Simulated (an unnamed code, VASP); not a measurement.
# Li7NbO6: VASP beside the unnamed code

```xyz
14
Lattice="2.8052 1.6196 4.9247 -2.8052 1.6196 4.9247 0.0000 -3.2391 4.9247" Properties=species:S:1:pos:R:3 pbc="T T T"
Li   -0.6345    1.5986    6.6166
Li   -1.9638    0.2921    8.1449
Li    1.2348    1.5547    8.1449
Li    0.0000    0.0000    9.6038
Li   -1.0672   -1.3488    6.6166
Li    1.7017   -0.2498    6.6166
Li    0.7289   -1.8467    8.1449
Nb    0.0000    0.0000    0.0250
O    -0.6680    1.7288    8.6549
O    -2.0422    0.2059    6.1282
O     1.1994    1.6656    6.1282
O    -1.1632   -1.4429    8.6549
O     1.8312   -0.2859    8.6549
O     0.8428   -1.8715    6.1282
```

Alike in both runs: functional r2SCAN; k mesh 6 × 6 × 6; occupations gaussian, width 0.02 eV; no spin polarisation.

The unnamed code relaxed the structure, and its values are those at the end. VASP's run is a single point on that final structure, the one shown.

```csv
,VASP,unnamed code
version,VASP 6.6.1,unnamed code
potentials or method,"VASP PAW PBE potentials, release 64 (Li_sv, Nb_sv, O)","scalar-relativistic, plane waves, PAW"
plane-wave cutoff (eV),520,500
valence electrons in the cell,70,70
```

|  | VASP | unnamed code | unnamed code less VASP |
| --- | --- | --- | --- |
| gap on the k mesh at the Fermi level (eV) | 4.21 | 4.21 | +0.001 |
| least direct gap on the mesh (eV) | 4.40 | 4.40 | +0.005 |
| rms of the force components (eV/Å) | 0.016 | 0.001 | -0.0150 |

VASP's potentials were made for PBE, not for r2SCAN. The unnamed code's warnings: stress scf threshold loose.

Noted on VASP's run: the cutoff is under 1.25 times that of the potentials, so the pressure is a little rough.

Time and hardware:

- unnamed code: 184 s of wall time on 4 threads of an Intel Xeon at 2.5 GHz (Skylake/Cascade Lake), started by `dft run input.yaml --threads 4 --pin off --max-ram 10240MiB --backend cpu --events-out ev --progress --plain --runs-dir out`.

Each time is that of a single run on a host shared with other jobs, which can slow it. The unnamed code's time covers its whole relaxation, of 7 steps. The unnamed code was a development build.
